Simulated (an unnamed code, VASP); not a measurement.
**One calculation of Hf3SnSe8, two programs**

The input INCAR:

```
SYSTEM = Hf3SnSe8
ALGO = Normal
EDIFF = 1E-7
EDIFFG = -0.01
ENCUT = 500
GGA = PE
GGA_COMPAT = .FALSE.
IBRION = 2
ISIF = 3
ISMEAR = 0
KPAR = 4
LASPH = .TRUE.
LCHARG = .FALSE.
LREAL = .FALSE.
LWAVE = .FALSE.
NELM = 120
NELMIN = 4
NSW = 100
PREC = Accurate
SIGMA = 0.02
```

KPOINTS

```
k-points
0
G
  12 12 2
  0 0 0
```

POSCAR

```
Hf3SnSe8
1.0
    3.8047887461      0.0000000000      0.0000000000
   -1.9023943730      3.2950437101      0.0000000000
    0.0000000000      0.0000000000     27.2551126652
Hf Sn Se
3 1 8
Direct
    0.0000000000      0.0000000000      0.7509697135
    0.0000000000      0.0000000000      0.0000000000
    0.0000000000      0.0000000000      0.2490302865
    0.0000000000      0.0000000000      0.5000000000
    0.3333333333      0.6666666667      0.8081419093
    0.3333333333      0.6666666667      0.0571703269
    0.3333333333      0.6666666667      0.3062185216
    0.3333333333      0.6666666667      0.5591891487
    0.6666666667      0.3333333333      0.9428296731
    0.6666666667      0.3333333333      0.1918580907
    0.6666666667      0.3333333333      0.4408108513
    0.6666666667      0.3333333333      0.6937814784
```

Input for the unnamed code:

```yaml
crystal:
  lattice:
    - [3.8047887461, 0.0, 0.0]
    - [-1.902394373, 3.2950437101, 0.0]
    - [0.0, 0.0, 27.2551126652]
  atoms:
    - { symbol: Hf, position: [0.0, 0.0, 0.7509697135] }
    - { symbol: Hf, position: [0.0, 0.0, 0.0] }
    - { symbol: Hf, position: [0.0, 0.0, 0.2490302865] }
    - { symbol: Sn, position: [0.0, 0.0, 0.5] }
    - { symbol: Se, position: [0.3333333333, 0.6666666667, 0.8081419093] }
    - { symbol: Se, position: [0.3333333333, 0.6666666667, 0.0571703269] }
    - { symbol: Se, position: [0.3333333333, 0.6666666667, 0.3062185216] }
    - { symbol: Se, position: [0.3333333333, 0.6666666667, 0.5591891487] }
    - { symbol: Se, position: [0.6666666667, 0.3333333333, 0.9428296731] }
    - { symbol: Se, position: [0.6666666667, 0.3333333333, 0.1918580907] }
    - { symbol: Se, position: [0.6666666667, 0.3333333333, 0.4408108513] }
    - { symbol: Se, position: [0.6666666667, 0.3333333333, 0.6937814784] }
basis:
  ecutwfc: 420
kpoints:
  mp_grid: { grid: [12, 12, 2] }
hamiltonian:
  xc: pbe
scf:
  occupations: { method: gaussian, width: 0.02 }
output:
  forces: true
  stress: true
  eigenvalues: true
  write_density: true
  write_potential: true
  elf: true
  volumetric_format: npy
relax:
  adjacent_minimum: "off"
  f_tol: 0.01
  max_steps: 80
  cell: { stress_tol: 0.05 }
```

Alike in both runs: task relaxation of cell and atoms; functional PBE; k mesh 12 × 12 × 2; occupations gaussian, width 0.02 eV; no spin polarisation.

|  | VASP | unnamed code |
| --- | --- | --- |
| version | VASP 6.6.1 | unnamed code |
| potentials or method | VASP PAW PBE potentials, release 64 (Hf_pv, Sn_d, Se) | scalar-relativistic, plane waves, PAW |
| plane-wave cutoff (eV) | 500 | 420 |
| valence electrons in the cell | 92 | 220 |

The unnamed code gave:

- gap on the k mesh at the Fermi level, each at its own relaxed structure (eV): 0.44
- relaxed volume (Å³/atom): 29.34
- relaxed length of the cell vector where the two differ most in proportion (Å): 28.197

Problem. Estimate VASP's values.

Solution. gap on the k mesh at the Fermi level, each at its own relaxed structure (eV): 0.45; relaxed volume (Å³/atom): 29.15; relaxed length of the cell vector where the two differ most in proportion (Å): 28.077.

VASP's potentials hold 92 valence electrons a cell and the unnamed code's 220, so a difference there can come from the potentials and not from the codes.

Neither program's run includes spin-orbit coupling.

How long it took:

- unnamed code: 8.8 min of wall time on 1 thread of an Intel Xeon 6975P-C (Granite Rapids), started by `dft run input.yaml --threads 1 --pin off --max-ram 2560MiB --backend cpu --events-out ev --progress --plain --runs-dir out`.

Each time is that of a single run on a shared host, so it is rough. The unnamed code's time covers its whole relaxation, of 7 steps. The unnamed code was a development build.
